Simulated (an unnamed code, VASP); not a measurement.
## AgBr in VASP and in the unnamed code

The input INCAR:

```
ALGO = Normal
EDIFF = 1E-6
ENCUT = 500
GGA = PE
GGA_COMPAT = F
ISIF = 2
ISMEAR = 0
LASPH = T
LCHARG = T
LELF = T
LREAL = F
LVHAR = T
LWAVE = F
NBANDS = 16
NELM = 120
PREC = Accurate
SIGMA = 0.015
```

The input KPOINTS:

```
k-points
0
Gamma
  8 8 8
```

Contents of POSCAR:

```
AgBr
1.0
    0.0000000000      2.8701500000      2.8701500000
    2.8701500000      0.0000000000      2.8701500000
    2.8701500000      2.8701500000      0.0000000000
Ag Br
1 1
Direct
    0.0000000000      0.0000000000      0.0000000000
    0.5000000000      0.5000000000      0.5000000000
```

The input input.yaml:

```yaml
crystal:
  lattice:
    - [0.0, 2.87015, 2.87015]
    - [2.87015, 0.0, 2.87015]
    - [2.87015, 2.87015, 0.0]
  atoms:
    - { symbol: Ag, position: [0.0, 0.0, 0.0] }
    - { symbol: Br, position: [0.5, 0.5, 0.5] }
kpoints:
  mp_grid: { grid: [8, 8, 8] }
scf:
  occupations: { method: gaussian, width: 0.015 }
hamiltonian:
  xc: pbe
  pseudopotentials: { kind: all_electron, lapw: { basis_error: 0.001 } }
output:
  forces: true
  stress: true
  eigenvalues: true
```

Alike in both runs: task single point; functional PBE; k mesh 8 × 8 × 8; occupations gaussian, width 0.015 eV; no spin polarisation.

|  | VASP | unnamed code |
| --- | --- | --- |
| version | VASP 6.6.1 | unnamed code |
| potentials or method | VASP PAW PBE potentials, release 64 (Ag, Br), cutoff 500 eV | all-electron LAPW, scalar-relativistic |

```tsv
	VASP	unnamed code	unnamed code less VASP
gap on the k mesh at the Fermi level (eV)	0.67	0.67	+0.002
least direct gap on the mesh (eV)	2.61	2.61	+0.002
pressure (GPa)	2.3	2.3	+0.04
```

The unnamed code ran all-electron here, and VASP with PAW potentials.

Run times:

|  | VASP | unnamed code |
| --- | --- | --- |
| wall time | not given | 6.4 s |
| run on | 1 core | 1 thread |
| processor | Intel Xeon Platinum 8375C (Ice Lake) | Intel Xeon Platinum 8488C (Sapphire Rapids) |
| launch command | `mpirun -np 1 vasp_std > vasp.out` | `dft run input.yaml --threads 1 --pin off --max-ram 3072MiB --backend cpu --events-out ev --progress --plain --runs-dir out` |

Each run was timed once on a host shared with other jobs, which can slow it. A time includes anything else that the run computed. The unnamed code was a development build.
